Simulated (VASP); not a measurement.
# Mg2Se (P4_2/nmc) in VASP: a series of runs

Mg2Se is run at these levels: PBE; tasks: single point.

All numbers are computed with VASP 6.6.1; they aren't measurements. Logs are shortened: lines on timing, memory, paths and dates and some standing lists are left out, and cuts for length are marked.

## Step 1: The cell of the first run

It takes space group P4_2/nmc (No. 137, tetragonal). Conventional cell: a = 4.549 Å, b = 4.549 Å, c = 6.549 Å, α = 90.00°, β = 90.00°, γ = 90.00°. Within 3.5 Å of Mg (site symmetry 2mm) lie 4 Se at 2.63 to 2.99 Å and 6 Mg at 3.27 Å. Within 3.5 Å of Se (site symmetry -4m2) lie 8 Mg at 2.63 to 2.99 Å.

## Step 2: Single point, PBE

Contents of INCAR:

```
SYSTEM = Mg2Se
PREC = Accurate ; ENCUT = 520
EDIFF = 1E-6 ; ISMEAR = 0
SIGMA = 0.1 ; LREAL = .FALSE.
LASPH = .TRUE. ; NELM = 60
ALGO = Normal ; ISIF = 2
LWAVE = .FALSE. ; LCHARG = .TRUE.
GGA = PE ; LELF = .TRUE.
LVHAR = .TRUE. ; NBANDS = 19
```

Contents of KPOINTS:

```
Automatic mesh
0
G
  4 4 4
  0 0 0
```

Contents of POSCAR:

```
Mg2Se
1.0
    4.5488935119      0.0000000000      0.0000000000
    0.0000000000      4.5488935119      0.0000000000
    0.0000000000      0.0000000000      6.5486559638
Mg Se
4 2
Direct
    0.0000000000      0.5000000000      0.2030000000
    0.0000000000      0.5000000000      0.7030000000
    0.5000000000      0.0000000000      0.2970000000
    0.5000000000      0.0000000000      0.7970000000
    0.0000000000      0.0000000000      0.0000000000
    0.5000000000      0.5000000000      0.5000000000
```

Potentials or basis: VASP PAW PBE potentials, release 64 (Mg, Se).

The run is started by

```console
> cat potpaw_PBE.64/Mg/POTCAR potpaw_PBE.64/Se/POTCAR > POTCAR
> mpirun -np 1 vasp_std > vasp.out
```

OUTCAR:

```text
SYSTEM = Mg2Se
   PREC = Accurate
   ENCUT = 520
   EDIFF = 1E-6
   ISMEAR = 0
   LREAL = .FALSE.
   LASPH = .TRUE.
   NELM = 60
   ISIF = 2
   GGA = PE

 ion  position               nearest neighbor table
   1  0.000  0.500  0.203-   5 2.63   5 2.63   6 2.99   6 2.99   2 3.27   2 3.27   3 3.27   3 3.27
                             3 3.27   3 3.27
   2  0.000  0.500  0.703-   6 2.63   6 2.63   5 2.99   5 2.99   1 3.27   1 3.27   4 3.27   4 3.27
                             4 3.27   4 3.27
   3  0.500  0.000  0.297-   6 2.63   6 2.63   5 2.99   5 2.99   4 3.27   4 3.27   1 3.27   1 3.27
                             1 3.27   1 3.27
   4  0.500  0.000  0.797-   5 2.63   5 2.63   6 2.99   6 2.99   3 3.27   3 3.27   2 3.27   2 3.27
                             2 3.27   2 3.27
   5  0.000  0.000  0.000-   1 2.63   4 2.63   1 2.63   4 2.63   3 2.99   2 2.99   3 2.99   2 2.99

   6  0.500  0.500  0.500-   2 2.63   3 2.63   3 2.63   2 2.63   1 2.99   4 2.99   1 2.99   4 2.99

  LATTYP: Found a simple tetragonal cell.
 ALAT       =     4.5488935119
 C/A-ratio  =     1.4396151386

  Lattice vectors:

 A1 = (   4.5488935119,   0.0000000000,   0.0000000000)
 A2 = (   0.0000000000,   4.5488935119,   0.0000000000)
 A3 = (   0.0000000000,   0.0000000000,   6.5486559638)

Analysis of symmetry for initial positions (statically):
=====================================================================
 Subroutine PRICEL returns:
 Original cell was already a primitive cell.

 Routine SETGRP: Setting up the symmetry group for a
 simple tetragonal supercell.

 Subroutine GETGRP returns: Found 16 space group operations
 (whereof  8 operations were pure point group operations)
 out of a pool of 16 trial point group operations.

The static configuration has the point symmetry D_2d.
 The point group associated with its full space group is D_4h.

Analysis of symmetry for dynamics (positions and initial velocities):
=====================================================================
 Subroutine PRICEL returns:
 Original cell was already a primitive cell.

 Routine SETGRP: Setting up the symmetry group for a
 simple tetragonal supercell.

 Subroutine GETGRP returns: Found 16 space group operations
 (whereof  8 operations were pure point group operations)
 out of a pool of 16 trial point group operations.

The dynamic configuration has the point symmetry D_2d.
 The point group associated with its full space group is D_4h.

 Subroutine INISYM returns: Found 16 space group operations
 (whereof  8 operations are pure point group operations),
 and found     1 'primitive' translations

[... 100 lines left out ...]
   NFREE  =      0    steps in history (QN), initial steepest desc. (CG)
   ISIF   =      2    stress and relaxation
   ISYM   =      2    0-nonsym 1-usesym 2-fastsym
   POTIM  = 0.5000    time-step for ionic-motion
   TEBEG  =    0.0;   TEEND  =   0.0 temperature during run
   PSTRESS=    0.0 pullay stress
   NELECT =      20.0000    total number of electrons
   NUPDOWN=      -1.0000    fix difference up-down
   EMIN   =  10.00;   EMAX   =-10.00  energy-range for DOS
   EFERMI =   0.00;   METHOD = LEGACY
   ISMEAR =     0;   SIGMA  =   0.10  broadening in eV -4-tet -1-fermi 0-gaus
   EFERMI_NEDOS =   21; number of points for ismear=-14 and -15
   IALGO  =     38    algorithm
   IMIX   =      4    mixing-type and parameters
     AMIX     =   0.40;   BMIX     =  1.00
     AMIX_MAG =   1.60;   BMIX_MAG =  1.00
  volume/ion in A,a.u.               =      22.58       152.41
  Fermi-wavevector in a.u.,A,eV,Ry     =   0.865161  1.634917 10.184009  0.748504
  Thomas-Fermi vector in A             =   1.983364
   LORBIT       =      0    0 simple, 1 ext, 2 COOP (PROOUT), +10 PAW based schemes
   GGA     = PE    functional components
   LHFCALC =     F    Hartree Fock is set to
   AEXX    =    0.0000 exact exchange contribution
   IVDW    =     0    specifies the selected vdW correction
   LEPSILON=     F    determine dielectric tensor
   LRPA    =     F    only Hartree local field effects (RPA)
 non-spin polarized calculation
 Gauss-broadening in eV      SIGMA  =   0.10
  energy-cutoff  :      520.00
  volume of cell :      135.51
 maximum number of plane-waves:      3670
 NGX is ok and might be reduce to    36

 number of electron      19.9999998 magnetization

 Free energy of the ion-electron system (eV)
  ---------------------------------------------------
  ext. energy  EPLUGINS =         0.00000000
  ---------------------------------------------------
  free energy    TOTEN  =       -14.45587619 eV

  energy without entropy =      -14.44299829  energy(sigma->0) =      -14.44943724

 E-fermi :   4.3154     XC(G=0):  -8.8748

 val. band max:        4.3015082439   @ k =   0.2500   0.2500   0.0000
 cond. band min:       4.3644788732   @ k =   0.5000   0.2500   0.0000
 fundamental gap:      0.0629706294
 Fermi energy:         4.3153794709

 k-point     1 :       0.0000    0.0000    0.0000
  band No.  band energies     occupation
      1     -10.7042      2.00000
      2     -10.2466      2.00000
      3      -2.4222      2.00000
      4      -0.8096      2.00000
      5      -0.8096      2.00000
      6       0.1091      2.00000
[... 373 lines left out ...]
      6      -1.8218      2.00000
[... 11 lines left out ...]
     18       9.8421      0.00000
     19       9.8421      0.00000

------------------------ aborting loop because EDIFF is reached ----------------------------------------

  FORCE on cell =-STRESS in cart. coord.  units (eV):
  Direction    XX          YY          ZZ          XY          YZ          ZX
  --------------------------------------------------------------------------------------
  -------------------------------------------------------------------------------------
  Total        4.8510864      4.8510864      5.2577316      0.0000000      0.0000000      0.0000000
  in kB       57.3569270     57.3569270     62.1649051      0.0000000      0.0000000      0.0000000
  external PRESSURE =      58.9595864 kB  Pullay stress =       0.0000000 kB

 VOLUME and BASIS-vectors are now :
 -----------------------------------------------------------------------------
  energy-cutoff  :      520.00
  volume of cell :      135.51
      direct lattice vectors                 reciprocal lattice vectors
     4.548893512  0.000000000  0.000000000     0.219833680  0.000000000  0.000000000
     0.000000000  4.548893512  0.000000000     0.000000000  0.219833680  0.000000000
     0.000000000  0.000000000  6.548655964     0.000000000  0.000000000  0.152703090

 POSITION                                       TOTAL-FORCE (eV/Angst)
 -----------------------------------------------------------------------------------
      0.00000      2.27445      1.32938         0.000000      0.000000      0.266295
      0.00000      2.27445      4.60371         0.000000     -0.000000      0.266295
      2.27445      0.00000      1.94495         0.000000     -0.000000     -0.266295
      2.27445      0.00000      5.21928         0.000000      0.000000     -0.266295
      0.00000      0.00000      0.00000         0.000000      0.000000      0.000000
      2.27445      2.27445      3.27433         0.000000      0.000000      0.000000
 -----------------------------------------------------------------------------------
    total drift:                                0.000000      0.000000      0.000000

  FREE ENERGIE OF THE ION-ELECTRON SYSTEM (eV)
  ---------------------------------------------------
  free  energy   TOTEN  =       -14.4558761934 eV

  energy  without entropy=      -14.4429982876  energy(sigma->0) =      -14.44943724
```

Wall time 36 s (1 thread of Intel Xeon Platinum 8488C (Sapphire Rapids), shared host); peak memory 0.25 GiB.

What came out:

| Item | Value |
| --- | --- |
| Free energy | -14.4559 eV |
| Pressure | 5.9 GPa |
| Largest force | 0.266 eV/Å |
| Band gap on the k mesh | zero (bands 10 and 11 overlap by 0.96 eV) |

Forces on the atoms (eV/Å):
```
Mg   0.000  0.000  0.266
Mg   0.000  0.000  0.266
Mg   0.000  0.000 -0.266
Mg   0.000  0.000 -0.266
Se   0.000  0.000  0.000
Se   0.000  0.000  0.000
```

Levels at points of the mesh, in eV from the Fermi level:
| k point | band 6 | band 7 | band 8 | band 9 | band 10 | band 11 | band 12 | band 13 | band 14 | band 15 |
| --- | --- | --- | --- | --- | --- | --- | --- | --- | --- | --- |
| (0.00, 0.00, 0.00) | -4.21 | -4.21 | -4.10 | -3.10 | -1.34 | -0.64 | 1.50 | 1.53 | 1.53 | 3.76 |
| (0.50, 0.00, 0.00) | -5.48 | -4.53 | -4.53 | -0.22 | -0.22 | 0.99 | 0.99 | 1.34 | 1.34 | 2.64 |
| (0.50, 0.50, 0.00) | -5.20 | -5.06 | -5.06 | -1.39 | -1.39 | -0.78 | -0.78 | 3.68 | 3.68 | 4.64 |
| (0.00, 0.00, 0.50) | -4.73 | -4.71 | -4.71 | -0.87 | -0.87 | 0.12 | 0.12 | 1.81 | 1.81 | 2.69 |
| (0.50, 0.00, 0.50) | -4.51 | -4.49 | -4.49 | -1.55 | -1.55 | 1.47 | 1.47 | 1.57 | 1.57 | 2.47 |
| (0.50, 0.50, 0.50) | -6.14 | -5.28 | -5.28 | 0.18 | 0.18 | 1.32 | 1.32 | 1.32 | 1.32 | 1.55 |

Caveat: the cell stands under pressure.

## Step 3: Single point, PBE

This run uses another cell than the first one, of 27.39 Å³/atom.

Contents of INCAR:

```
SYSTEM = Mg2Se
  PREC = Accurate
  ENCUT = 520
  EDIFF = 1E-6
  ISMEAR = 0
  SIGMA = 0.1
  LREAL = .FALSE.
  LASPH = .TRUE.
  NELM = 100
  ALGO = Normal
  ISIF = 2
  LWAVE = .FALSE.
  LCHARG = .FALSE.
  GGA = PE
  NBANDS = 19
```

Contents of KPOINTS:

```
regular mesh
0
G
  4 4 4
  0 0 0
```

Contents of POSCAR:

```
Mg2Se
1.0
    3.8287261406      0.0000000000      0.0000000000
    0.0000000000      3.8287261406      0.0000000000
    0.0000000000      0.0000000000     11.2100000902
Mg Se
4 2
Direct
    0.0000000000      0.5000000000      0.3453798158
    0.0000000000      0.5000000000      0.8453798158
    0.5000000000      0.0000000000      0.1546201842
    0.5000000000      0.0000000000      0.6546201842
    0.0000000000      0.0000000000      0.0000000000
    0.5000000000      0.5000000000      0.5000000000
```

Potentials or basis: VASP PAW PBE potentials, release 64 (Mg, Se).

The run is started by

```console
> cat potpaw_PBE.64/Mg/POTCAR potpaw_PBE.64/Se/POTCAR > POTCAR
> mpirun -np 1 vasp_std > vasp.out
```

OUTCAR:

```text
SYSTEM = Mg2Se
   PREC = Accurate
   ENCUT = 520
   EDIFF = 1E-6
   ISMEAR = 0
   LREAL = .FALSE.
   LASPH = .TRUE.
   NELM = 100
   ISIF = 2
   GGA = PE

 ion  position               nearest neighbor table
   1  0.000  0.500  0.345-   6 2.58   6 2.58   3 3.45   3 3.45   3 3.45   3 3.45
   2  0.000  0.500  0.845-   5 2.58   5 2.58   4 3.45   4 3.45   4 3.45   4 3.45
   3  0.500  0.000  0.155-   5 2.58   5 2.58   1 3.45   1 3.45   1 3.45   1 3.45
   4  0.500  0.000  0.655-   6 2.58   6 2.58   2 3.45   2 3.45   2 3.45   2 3.45
   5  0.000  0.000  0.000-   2 2.58   3 2.58   2 2.58   3 2.58
   6  0.500  0.500  0.500-   1 2.58   4 2.58   4 2.58   1 2.58

  LATTYP: Found a simple tetragonal cell.
 ALAT       =     3.8287261406
 C/A-ratio  =     2.9278667835

  Lattice vectors:

 A1 = (   3.8287261406,   0.0000000000,   0.0000000000)
 A2 = (   0.0000000000,   3.8287261406,   0.0000000000)
 A3 = (   0.0000000000,   0.0000000000,  11.2100000902)

Analysis of symmetry for initial positions (statically):
=====================================================================
 Subroutine PRICEL returns:
[... 178 lines left out ...]
 fundamental gap:      0.1478577318
 Fermi energy:         1.8984132982

 k-point     1 :       0.0000    0.0000    0.0000
  band No.  band energies     occupation
      1     -10.9910      2.00000
      2     -10.9557      2.00000
      3      -3.5349      2.00000
      4      -2.0608      2.00000
      5      -1.5741      2.00000
      6       0.4984      2.00000
[... 373 lines left out ...]
      6      -1.7225      2.00000
[... 11 lines left out ...]
     18       6.1569      0.00000
     19       7.4398      0.00000

------------------------ aborting loop because EDIFF is reached ----------------------------------------

  FORCE on cell =-STRESS in cart. coord.  units (eV):
  Direction    XX          YY          ZZ          XY          YZ          ZX
  --------------------------------------------------------------------------------------
  -------------------------------------------------------------------------------------
  Total       -0.0373870     -0.0373870      0.2431467      0.0000000      0.0000000      0.0000000
  in kB       -0.3645161     -0.3645161      2.3706356      0.0000000      0.0000000      0.0000000
  external PRESSURE =       0.5472011 kB  Pullay stress =       0.0000000 kB

 VOLUME and BASIS-vectors are now :
 -----------------------------------------------------------------------------
  energy-cutoff  :      520.00
  volume of cell :      164.33
      direct lattice vectors                 reciprocal lattice vectors
     3.828726141  0.000000000  0.000000000     0.261183475  0.000000000  0.000000000
     0.000000000  3.828726141  0.000000000     0.000000000  0.261183475  0.000000000
     0.000000000  0.000000000 11.210000090     0.000000000  0.000000000  0.089206065

 POSITION                                       TOTAL-FORCE (eV/Angst)
 -----------------------------------------------------------------------------------
      0.00000      1.91436      3.87171         0.000000      0.000000     -0.003463
      0.00000      1.91436      9.47671         0.000000      0.000000     -0.003463
      1.91436      0.00000      1.73329         0.000000     -0.000000      0.003463
      1.91436      0.00000      7.33829         0.000000     -0.000000      0.003463
      0.00000      0.00000      0.00000         0.000000      0.000000      0.000000
      1.91436      1.91436      5.60500         0.000000     -0.000000      0.000000
 -----------------------------------------------------------------------------------
    total drift:                               -0.000000      0.000000      0.000000

  FREE ENERGIE OF THE ION-ELECTRON SYSTEM (eV)
  ---------------------------------------------------
  free  energy   TOTEN  =       -15.7578133217 eV

  energy  without entropy=      -15.7469946419  energy(sigma->0) =      -15.75240398
```

OSZICAR:

```text
N       E                     dE             d eps       ncg     rms          rms(c)
DAV:   1     0.586135049290E+02    0.58614E+02   -0.67357E+03   684   0.813E+02
DAV:   2    -0.944711736769E+01   -0.68061E+02   -0.62726E+02   888   0.116E+02
DAV:   3    -0.168847368254E+02   -0.74376E+01   -0.73858E+01   855   0.375E+01
DAV:   4    -0.169810727320E+02   -0.96336E-01   -0.96285E-01   849   0.508E+00
DAV:   5    -0.169818608848E+02   -0.78815E-03   -0.78813E-03   853   0.488E-01    0.498E+00
DAV:   6    -0.158964132470E+02    0.10854E+01   -0.14550E+00   748   0.501E+00    0.307E+00
DAV:   7    -0.157652104556E+02    0.13120E+00   -0.90353E-01   837   0.366E+00    0.132E+00
DAV:   8    -0.157608632106E+02    0.43472E-02   -0.84348E-02   726   0.123E+00    0.341E-01
DAV:   9    -0.157581427116E+02    0.27205E-02   -0.18099E-02   786   0.694E-01    0.191E-01
DAV:  10    -0.157578261806E+02    0.31653E-03   -0.14187E-03   796   0.197E-01    0.787E-02
DAV:  11    -0.157578172285E+02    0.89521E-05   -0.85677E-04   755   0.129E-01    0.248E-02
DAV:  12    -0.157578164424E+02    0.78615E-06   -0.33312E-05   815   0.275E-02    0.178E-02
DAV:  13    -0.157578132388E+02    0.32036E-05   -0.16578E-05   796   0.156E-02    0.982E-04
DAV:  14    -0.157578133217E+02   -0.82910E-07   -0.42320E-07   434   0.333E-03
   1 F= -.15757813E+02 E0= -.15752404E+02  d E =-.108187E-01
```

Wall time 43 s (1 thread of Intel Xeon Platinum 8488C (Sapphire Rapids), shared host); peak memory 0.25 GiB.

Results:

```yaml
Free_energy: -15.7578 eV
Pressure: 0.1 GPa
Largest_force: 0.003 eV/Å
Band_gap_on_the_k_mesh: zero (bands 10 and 11 overlap by 1.26 eV)
```

Forces in eV/Å, atoms in the order of the input:
```
Mg   0.000  0.000 -0.003
Mg   0.000  0.000 -0.003
Mg   0.000  0.000  0.003
Mg   0.000  0.000  0.003
Se   0.000  0.000  0.000
Se   0.000  0.000  0.000
```

Stress tensor (GPa, compression positive):
```
-0.04  0.00  0.00
 0.00 -0.04  0.00
 0.00  0.00  0.24
```

Caveat: the k points lie up to 0.41 Å⁻¹ apart, too coarse for converged energies and pressures of a metal.

The gap in the log of VASP goes by the Fermi energy; the results here count the filled bands.